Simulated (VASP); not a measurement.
# AlP3 (R-3) in VASP: further runs

AlP3 is run at these levels: PBE; tasks: single point.

Everything below comes from runs of VASP 6.6.1. Logs are shortened: lines on timing, memory, paths and dates and some standing lists are left out, and cuts for length are marked.

## Step 1: The cell of the first run

Symmetry: R-3, No. 148, trigonal system. Conventional cell: a = 5.924 Å, b = 5.924 Å, c = 14.024 Å, α = 90.00°, β = 90.00°, γ = 120.00°. Within 3.7 Å of Al (site symmetry 3) lie 12 P at 2.54 to 3.65 Å and 3 Al at 3.42 Å. Within 3.1 Å of P (site symmetry 1) lie 3 P at 2.32 to 2.46 Å and 2 Al at 2.54 to 2.59 Å.

## Step 2: Single point, PBE

Input file INCAR:

```
SYSTEM = AlP3
PREC = Accurate ; ENCUT = 500
EDIFF = 1E-6 ; ISMEAR = 0
SIGMA = 0.1 ; LREAL = .FALSE.
LASPH = .TRUE. ; NELM = 120
ALGO = Normal ; ISIF = 2
LWAVE = .FALSE. ; LCHARG = .FALSE.
GGA = PE ; NBANDS = 28
GGA_COMPAT = .FALSE.
```

Input file KPOINTS:

```
regular mesh
0
G
  6 6 6
  0 0 0
```

Input file POSCAR:

```
AlP3
1.0
    2.9621778909      1.7102142027      4.6746476345
   -2.9621778909      1.7102142027      4.6746476345
    0.0000000000     -3.4204284054      4.6746476345
Al P
2 6
Direct
    0.3349581002      0.3349581002      0.3349581002
    0.6650418998      0.6650418998      0.6650418998
    0.1236038571      0.4652190300      0.7717859384
    0.7717859384      0.1236038571      0.4652190300
    0.4652190300      0.7717859384      0.1236038571
    0.8763961429      0.5347809700      0.2282140616
    0.2282140616      0.8763961429      0.5347809700
    0.5347809700      0.2282140616      0.8763961429
```

Potentials or basis: VASP PAW PBE potentials, release 64 (Al, P).

Started as:

```
> cat potpaw_PBE.64/Al/POTCAR potpaw_PBE.64/P/POTCAR > POTCAR
> mpirun -np 1 vasp_std > vasp.out
```

OUTCAR:

```text
SYSTEM = AlP3
   PREC = Accurate
   ENCUT = 500
   EDIFF = 1E-6
   ISMEAR = 0
   LREAL = .FALSE.
   LASPH = .TRUE.
   NELM = 120
   ISIF = 2
   GGA = PE

 ion  position               nearest neighbor table
   1  0.335  0.335  0.335-   4 2.54   3 2.54   5 2.54   6 2.59   7 2.59   8 2.59
   2  0.665  0.665  0.665-   7 2.54   6 2.54   8 2.54   3 2.59   4 2.59   5 2.59
   3  0.124  0.465  0.772-   8 2.32   7 2.32   6 2.46   1 2.54   2 2.59
   4  0.772  0.124  0.465-   8 2.32   6 2.32   7 2.46   1 2.54   2 2.59
   5  0.465  0.772  0.124-   6 2.32   7 2.32   8 2.46   1 2.54   2 2.59
   6  0.876  0.535  0.228-   5 2.32   4 2.32   3 2.46   2 2.54   1 2.59
   7  0.228  0.876  0.535-   5 2.32   3 2.32   4 2.46   2 2.54   1 2.59
   8  0.535  0.228  0.876-   3 2.32   4 2.32   5 2.46   2 2.54   1 2.59

  LATTYP: Found a trigonal (rhomboedric) cell.
 ALAT       =     5.7923795614
 COS(alpha) =     0.4769559777

  Lattice vectors:

 A1 = (   2.9621778909,   1.7102142027,   4.6746476345)
 A2 = (  -2.9621778909,   1.7102142027,   4.6746476345)
 A3 = (   0.0000000000,  -3.4204284054,   4.6746476345)

Analysis of symmetry for initial positions (statically):
=====================================================================
 Subroutine PRICEL returns:
 Original cell was already a primitive cell.

 Routine SETGRP: Setting up the symmetry group for a
 trigonal (rhombohedral) supercell.

 Subroutine GETGRP returns: Found  6 space group operations
 (whereof  6 operations were pure point group operations)
 out of a pool of 12 trial point group operations.

The static configuration has the point symmetry S_6 .

Analysis of symmetry for dynamics (positions and initial velocities):
=====================================================================
 Subroutine PRICEL returns:
 Original cell was already a primitive cell.

 Routine SETGRP: Setting up the symmetry group for a
 trigonal (rhombohedral) supercell.

 Subroutine GETGRP returns: Found  6 space group operations
 (whereof  6 operations were pure point group operations)
 out of a pool of 12 trial point group operations.

The dynamic configuration has the point symmetry S_6 .

 Subroutine INISYM returns: Found  6 space group operations
 (whereof  6 operations are pure point group operations),
 and found     1 'primitive' translations

----------------------------------------------------------------------------------------

                                     Primitive cell

  volume of cell :     142.0894

  direct lattice vectors                    reciprocal lattice vectors
     2.962177891  1.710214203  4.674647635     0.168794724  0.097453679  0.071306622
    -2.962177891  1.710214203  4.674647635    -0.168794724  0.097453679  0.071306622
     0.000000000 -3.420428405  4.674647635     0.000000000 -0.194907359  0.071306622

  length of vectors
     5.792379561  5.792379561  5.792379561     0.207541593  0.207541593  0.207541593

  position of ions in fractional coordinates (direct lattice)
     0.334958100  0.334958100  0.334958100
     0.665041900  0.665041900  0.665041900
     0.123603857  0.465219030  0.771785938
     0.771785938  0.123603857  0.465219030
     0.465219030  0.771785938  0.123603857
     0.876396143  0.534780970  0.228214062
     0.228214062  0.876396143  0.534780970
     0.534780970  0.228214062  0.876396143

  ion indices of the primitive-cell ions
   primitive index   ion index
                 1           1
                 2           2
                 3           3
                 4           4
                 5           5
                 6           6
                 7           7
                 8           8

----------------------------------------------------------------------------------------

 KPOINTS: regular mesh

Automatic generation of k-mesh.
 Grid dimensions read from file:
 generate k-points for:    6    6    6

 Generating k-lattice:

  Cartesian coordinates                     Fractional coordinates (reciprocal lattice)
     0.028132454  0.016242280  0.011884437     0.166666667 -0.000000000  0.000000000
    -0.028132454  0.016242280  0.011884437    -0.000000000  0.166666667  0.000000000
     0.000000000 -0.032484560  0.011884437     0.000000000  0.000000000  0.166666667

  Length of vectors
     0.034590266  0.034590266  0.034590266

  Shift w.r.t. Gamma in fractional coordinates (k-lattice)
     0.000000000  0.000000000  0.000000000

 Subroutine IBZKPT returns following result:
 ===========================================

 Found     40 irreducible k-points:

 Following reciprocal coordinates:
            Coordinates               Weight
  0.000000  0.000000  0.000000      1.000000
  0.166667 -0.000000  0.000000      6.000000
  0.333333  0.000000 -0.000000      6.000000
  0.500000 -0.000000  0.000000      3.000000
  0.166667  0.166667  0.000000      6.000000
  0.333333  0.166667  0.000000      6.000000
[... 16 lines left out ...]
  0.333333  0.333333  0.166667      6.000000
  0.500000  0.333333  0.166667      6.000000
 [... further k-points ...]
   k-points           NKPTS =     40   k-points in BZ     NKDIM =     40   number of bands    NBANDS=     28
   number of dos      NEDOS =    301   number of ions     NIONS =      8
   total plane-waves  NPLWV =  74088
   dimension x,y,z NGX =    42 NGY =   42 NGZ =   42
   dimension x,y,z NGXF=    84 NGYF=   84 NGZF=   84
   ions per type =               2   6
   NGX,Y,Z   is equivalent  to a cutoff of  12.05, 12.05, 12.05 a.u.
   NGXF,Y,Z  is equivalent  to a cutoff of  24.11, 24.11, 24.11 a.u.
 SYSTEM =  AlP3
   PREC   = accura    normal or accurate (medium, high low for compatibility)
   ISTART =      0    job   : 0-new  1-cont  2-samecut
   ICHARG =      2    charge: 1-file 2-atom 10-const
   ISPIN  =      1    spin polarized calculation?
   LNONCOLLINEAR =      F non collinear calculations
   LSORBIT =      F    spin-orbit coupling
   LASPH  =      T    aspherical Exc in radial PAW
   ENCUT  =  500.0 eV  36.75 Ry    6.06 a.u.  10.56 10.56 10.56*2*pi/ulx,y,z
   NELM   =    120;   NELMIN=  2; NELMDL= -5     # of ELM steps
   EDIFF  = 0.1E-05   stopping-criterion for ELM
   LREAL  =      F    real-space projection
   EDIFFG = 0.1E-04   stopping-criterion for IOM
   NSW    =      0    number of steps for IOM
   IBRION =     -1    ionic relax: 0-MD 1-quasi-New 2-CG
   NFREE  =      0    steps in history (QN), initial steepest desc. (CG)
   ISIF   =      2    stress and relaxation
   ISYM   =      2    0-nonsym 1-usesym 2-fastsym
   POTIM  = 0.5000    time-step for ionic-motion
   TEBEG  =    0.0;   TEEND  =   0.0 temperature during run
   PSTRESS=    0.0 pullay stress
   NELECT =      36.0000    total number of electrons
   NUPDOWN=      -1.0000    fix difference up-down
   EMIN   =  10.00;   EMAX   =-10.00  energy-range for DOS
   EFERMI =   0.00;   METHOD = LEGACY
   ISMEAR =     0;   SIGMA  =   0.10  broadening in eV -4-tet -1-fermi 0-gaus
   EFERMI_NEDOS =   21; number of points for ismear=-14 and -15
   IALGO  =     38    algorithm
   IMIX   =      4    mixing-type and parameters
     AMIX     =   0.40;   BMIX     =  1.00
     AMIX_MAG =   1.60;   BMIX_MAG =  1.00
  volume/ion in A,a.u.               =      17.76       119.86
  Fermi-wavevector in a.u.,A,eV,Ry     =   1.035909  1.957585 14.600522  1.073108
  Thomas-Fermi vector in A             =   2.170275
   LORBIT       =      0    0 simple, 1 ext, 2 COOP (PROOUT), +10 PAW based schemes
   GGA     = PE    functional components
   LHFCALC =     F    Hartree Fock is set to
   AEXX    =    0.0000 exact exchange contribution
   IVDW    =     0    specifies the selected vdW correction
   LEPSILON=     F    determine dielectric tensor
   LRPA    =     F    only Hartree local field effects (RPA)
 non-spin polarized calculation
 Gauss-broadening in eV      SIGMA  =   0.10
  energy-cutoff  :      500.00
  volume of cell :      142.09
 maximum number of plane-waves:      3626
   NGX = 21   NGY = 21   NGZ = 21

 number of electron      36.0000001 magnetization

 Free energy of the ion-electron system (eV)
  ---------------------------------------------------
  ext. energy  EPLUGINS =         0.00000000
  ---------------------------------------------------
  free energy    TOTEN  =       -38.96102426 eV

  energy without entropy =      -38.94613691  energy(sigma->0) =      -38.95358058

 E-fermi :   7.3343     XC(G=0): -10.0732

 val. band max:        7.3056407351   @ k =   0.5000  -0.0000  -0.3333
 cond. band min:       7.3347198552   @ k =  -0.3333   0.5000   0.3333
 fundamental gap:      0.0290791202
 Fermi energy:         7.3343066664

 k-point     1 :       0.0000    0.0000    0.0000
  band No.  band energies     occupation
      1      -7.9554      2.00000
      2      -3.9779      2.00000
      3      -3.9779      2.00000
      4      -3.3692      2.00000
      5      -3.3692      2.00000
      6      -1.3332      2.00000
[... 20 lines left out ...]
     27      13.7816      0.00000
     28      13.8037      0.00000

 k-point     2 :       0.1667   -0.0000    0.0000
  band No.  band energies     occupation
      1      -7.8129      2.00000
      2      -4.6874      2.00000
      3      -4.3409      2.00000
      4      -3.1127      2.00000
      5      -2.8261      2.00000
      6      -1.3632      2.00000
[... 20 lines left out ...]
     27      12.7465      0.00000
     28      12.9430      0.00000

 k-point     3 :       0.3333    0.0000   -0.0000
  band No.  band energies     occupation
      1      -7.3972      2.00000
      2      -5.7077      2.00000
      3      -4.6860      2.00000
      4      -3.0449      2.00000
      5      -2.0505      2.00000
      6      -1.4314      2.00000
[... 20 lines left out ...]
     27      12.1045      0.00000
     28      12.3695      0.00000

 k-point     4 :       0.5000   -0.0000    0.0000
  band No.  band energies     occupation
      1      -6.9031      2.00000
      2      -6.4253      2.00000
      3      -4.8061      2.00000
      4      -3.0555      2.00000
      5      -1.5750      2.00000
      6      -1.5684      2.00000
[... 20 lines left out ...]
     27      12.2739      0.00000
     28      12.2997      0.00000

 k-point     5 :       0.1667    0.1667    0.0000
  band No.  band energies     occupation
      1      -7.7852      2.00000
      2      -4.5906      2.00000
      3      -4.4520      2.00000
      4      -3.2030      2.00000
      5      -2.7821      2.00000
      6      -1.6677      2.00000
[... 20 lines left out ...]
     27      12.4838      0.00000
     28      12.6224      0.00000

 k-point     6 :       0.3333    0.1667    0.0000
  band No.  band energies     occupation
      1      -7.4802      2.00000
      2      -5.2526      2.00000
      3      -4.9538      2.00000
      4      -2.7598      2.00000
      5      -2.4716      2.00000
      6      -1.8611      2.00000
[... 463 lines left out ...]
      5      -2.1515      2.00000
      6      -1.1874      2.00000
[... 20 lines left out ...]
     27      11.4165      0.00000
     28      11.9840      0.00000

 k-point    22 :      -0.1667    0.1667    0.1667
  band No.  band energies     occupation
      1      -7.4209      2.00000
      2      -5.5622      2.00000
      3      -4.7854      2.00000
      4      -3.1551      2.00000
      5      -2.2086      2.00000
      6      -1.1677      2.00000
[... 20 lines left out ...]
     27      12.0773      0.00000
     28      12.3554      0.00000

 k-point    23 :       0.3333    0.3333    0.1667
  band No.  band energies     occupation
      1      -7.6228      2.00000
      2      -4.6406      2.00000
      3      -4.5444      2.00000
      4      -3.2792      2.00000
      5      -2.7965      2.00000
      6      -2.6490      2.00000
[... 20 lines left out ...]
     27      11.6643      0.00000
     28      12.7247      0.00000

 k-point    24 :       0.5000    0.3333    0.1667
  band No.  band energies     occupation
      1      -7.3014      2.00000
      2      -5.3375      2.00000
      3      -5.0299      2.00000
      4      -2.9577      2.00000
      5      -2.5548      2.00000
      6      -2.4451      2.00000
[... 20 lines left out ...]
     27      11.2591      0.00000
     28      12.0320      0.00000

 [... further k-points ...]

------------------------ aborting loop because EDIFF is reached ----------------------------------------

  FORCE on cell =-STRESS in cart. coord.  units (eV):
  Direction    XX          YY          ZZ          XY          YZ          ZX
  --------------------------------------------------------------------------------------
  -------------------------------------------------------------------------------------
  Total        0.0370709      0.0370709     -0.1169999     -0.0000001      0.0000000      0.0000000
  in kB        0.4180053      0.4180053     -1.3192717     -0.0000011      0.0000000      0.0000000
  external PRESSURE =      -0.1610870 kB  Pullay stress =       0.0000000 kB

 VOLUME and BASIS-vectors are now :
 -----------------------------------------------------------------------------
  energy-cutoff  :      500.00
  volume of cell :      142.09
      direct lattice vectors                 reciprocal lattice vectors
     2.962177891  1.710214203  4.674647635     0.168794724  0.097453679  0.071306622
    -2.962177891  1.710214203  4.674647635    -0.168794724  0.097453679  0.071306622
     0.000000000 -3.420428405  4.674647635     0.000000000 -0.194907359  0.071306622

 POSITION                                       TOTAL-FORCE (eV/Angst)
 -----------------------------------------------------------------------------------
      0.00000      0.00000      4.69743         0.000000     -0.000000     -0.001901
      0.00000      0.00000      9.32651         0.000000     -0.000000      0.001901
     -1.01192     -1.63283      6.36037         0.001277      0.017111      0.021339
      1.92003     -0.05994      6.36037        -0.015457     -0.007450      0.021339
     -0.90811      1.69277      6.36037         0.014180     -0.009661      0.021339
      1.01192      1.63283      7.66358        -0.001277     -0.017111     -0.021339
     -1.92003      0.05994      7.66358         0.015457      0.007450     -0.021339
      0.90811     -1.69277      7.66358        -0.014180      0.009661     -0.021339
 -----------------------------------------------------------------------------------
    total drift:                               -0.000000     -0.000000      0.000000

  FREE ENERGIE OF THE ION-ELECTRON SYSTEM (eV)
  ---------------------------------------------------
  free  energy   TOTEN  =       -38.9610242573 eV

  energy  without entropy=      -38.9461369105  energy(sigma->0) =      -38.95358058
```

Run time: 4.1 min. Hardware: 1 thread of Intel Xeon 8481C, shared host; peak memory 0.31 GiB.

Results:

```
Free energy            : -38.9610 eV
Pressure               : 0.0 GPa
Largest force          : 0.027 eV/Å
Band gap on the k mesh : zero (bands 18 and 19 overlap by 1.41 eV)
```

Forces on the atoms (eV/Å):
```
Al   0.000  0.000 -0.002
Al   0.000  0.000  0.002
P    0.001  0.017  0.021
P   -0.015 -0.007  0.021
P    0.014 -0.010  0.021
P   -0.001 -0.017 -0.021
P    0.015  0.007 -0.021
P   -0.014  0.010 -0.021
```

Stress tensor (GPa, compression positive):
```
 0.04  0.00  0.00
 0.00  0.04  0.00
 0.00  0.00 -0.13
```

## Step 3: Single point, PBE

This run uses another cell than the first one, of 17.90 Å³/atom.

Input file INCAR:

```
SYSTEM = AlP3
PREC = Accurate
ENCUT = 500
EDIFF = 1E-6
ISMEAR = 0
SIGMA = 0.1
LREAL = .FALSE.
LASPH = .TRUE.
NELM = 120
ALGO = Normal
ISIF = 2
LWAVE = .FALSE.
LCHARG = .FALSE.
GGA = PE
NBANDS = 28
GGA_COMPAT = .FALSE.
```

KPOINTS is that of step 2.

Input file POSCAR:

```
AlP3
1.0
    2.8130482904      1.6241141877      5.2230626244
   -2.8130482904      1.6241141877      5.2230626244
    0.0000000000     -3.2482283754      5.2230626244
Al P
2 6
Direct
    0.3333000000      0.3333000000      0.3333000000
    0.6667000000      0.6667000000      0.6667000000
    0.0820000000      0.4153000000      0.7487000000
    0.7487000000      0.0820000000      0.4153000000
    0.4153000000      0.7487000000      0.0820000000
    0.9180000000      0.5847000000      0.2513000000
    0.2513000000      0.9180000000      0.5847000000
    0.5847000000      0.2513000000      0.9180000000
```

Potentials or basis: VASP PAW PBE potentials, release 64 (Al, P).

Started as:

```
> cat potpaw_PBE.64/Al/POTCAR potpaw_PBE.64/P/POTCAR > POTCAR
> mpirun -np 1 vasp_std > vasp.out
```

Run time: 2.2 min. Hardware: 1 thread of Intel Xeon 8481C, shared host; peak memory 0.37 GiB.

It converged, with:

```
Free energy            : -32.6987 eV
Pressure               : 9.8 GPa
Largest force          : 2.662 eV/Å
Band gap on the k mesh : zero (bands 18 and 19 overlap by 1.56 eV)
```

Forces on the atoms (eV/Å):
```
Al   0.000  0.000  0.003
Al   0.000  0.000 -0.003
P    1.044 -1.561  1.886
P    0.830  1.685  1.886
P   -1.874 -0.124  1.886
P   -1.044  1.561 -1.886
P   -0.830 -1.685 -1.886
P    1.874  0.124 -1.886
```

Stress tensor (GPa, compression positive):
```
12.35  0.00  0.00
 0.00 12.35  0.00
 0.00  0.00  4.60
```

Levels at points of the mesh, in eV from the Fermi level:
| k point | band 16 | band 17 | band 18 | band 19 | band 20 | band 21 |
| --- | --- | --- | --- | --- | --- | --- |
| (0.00, 0.00, 0.00) | 0.49 | 0.49 | 0.53 | 0.53 | 1.47 | 1.47 |
| (0.50, 0.00, 0.00) | -0.46 | -0.07 | -0.03 | 0.19 | 0.40 | 0.68 |
| (0.50, 0.50, 0.00) | -1.00 | -0.91 | -0.71 | -0.30 | 0.01 | 0.26 |
| (0.50, 0.50, 0.50) | -0.90 | -0.61 | -0.61 | -0.61 | -0.61 | 1.55 |

Caveat: the stress differs along the axes, from 5 to 12 GPa; forces of over 1 eV/Å act on the atoms, so gaps and moduli don't describe the material at rest.

The gap in the log of VASP goes by the Fermi energy; the results here count the filled bands.